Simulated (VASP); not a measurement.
**TiC: single point with PBEsol**

Crystal: TiC.

```xyz
2
Lattice="0.0000 2.1500 2.1500 2.1500 0.0000 2.1500 2.1500 2.1500 0.0000" Properties=species:S:1:pos:R:3 pbc="T T T"
Ti    0.0000    0.0000    0.0000
C     2.1500    2.1500    2.1500
```

| Property | Result |
| --- | --- |
| Program | VASP 6.6.1 |
| Task | single point |
| Functional | PBEsol |
| Potentials or basis | VASP PAW PBE potentials, release 64 (Ti_sv, C) |
| Cutoff | 600 eV |
| k mesh | 8 × 8 × 8 |
| Occupations | gaussian, width 0.1 eV |
| Spin | no spin polarisation |

```yaml
Pressure: -1.1 GPa
Band_gap_on_the_k_mesh: zero (bands 8 and 9 overlap by 1.08 eV)
```

Levels at points of the mesh, in eV from the Fermi level:
```
           k point  band 4  band 5  band 6  band 7  band 8  band 9  band 10  band 11  band 12  band 13
(0.00, 0.00, 0.00)  -32.34  -12.42    0.71    0.71    0.71    1.78     1.78     1.78     1.82     1.82
(0.50, 0.00, 0.00)  -32.39   -8.79   -5.93   -2.92   -2.92    3.05     3.05     4.28     8.32     8.47
(0.50, 0.50, 0.00)  -32.52  -10.10   -3.41   -1.69    0.04    0.04     2.86     3.67     3.67     6.11
```

It took 9.3 s on 1 thread of Intel Xeon 8481C (shared host), peak memory 0.14 GiB.

Caveat: the PAW data sets were made with another functional, which shifts forces and pressure a little.
